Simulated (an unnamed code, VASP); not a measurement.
**WSe2 in VASP and in the unnamed code**

```
CELL_PARAMETERS angstrom
3.28549 0.00000 0.00000
-1.64275 2.84532 0.00000
0.00000 0.00000 24.23865
ATOMIC_POSITIONS crystal
Se 0.33333 0.66667 0.18565
Se 0.33333 0.66667 0.32466
Se 0.33333 0.66667 0.51485
Se 0.33333 0.66667 0.65386
W 0.66667 0.33333 0.25516
W 0.00000 0.00000 0.58436
```

Alike in both runs: task single point; functional PBE; dispersion D3(BJ); k mesh 9 × 9 × 1; occupations gaussian, width 0.05 eV; no spin polarisation.

```csv
,VASP,unnamed code
version,VASP 6.6.1,unnamed code
potentials or method,"VASP PAW PBE potentials, release 64 (Se, W_sv)","scalar-relativistic, plane waves, PAW"
plane-wave cutoff (eV),520,420
valence electrons in the cell,52,92
```

|  | VASP | unnamed code | unnamed code less VASP |
| --- | --- | --- | --- |
| gap on the k mesh at the Fermi level (eV) | 1.65 | 1.65 | -0.001 |
| least direct gap on the mesh (eV) | 1.67 | 1.67 | +0.004 |
| rms of the force components (eV/Å) | 0.040 | 0.022 | -0.0179 |

VASP's potentials hold 52 valence electrons a cell and the unnamed code's 92, so a difference there can come from the potentials and not from the codes.

Neither program's run includes spin-orbit coupling.

Time and hardware:

|  | VASP | unnamed code |
| --- | --- | --- |
| wall time | not given | 17 s |
| run on | 1 core | 2 threads |
| processor | Intel Xeon 6975P-C (Granite Rapids) | Arm Neoverse N1 |
| launch command | `mpirun -np 1 vasp_std > vasp.out` | `dft run input.yaml --threads 2 --pin off --max-ram 6144MiB --backend cpu --events-out ev --progress --plain --runs-dir out` |

Each run was timed once on a shared host, so it is rough. A time includes anything else that the run computed. The unnamed code was a development build.
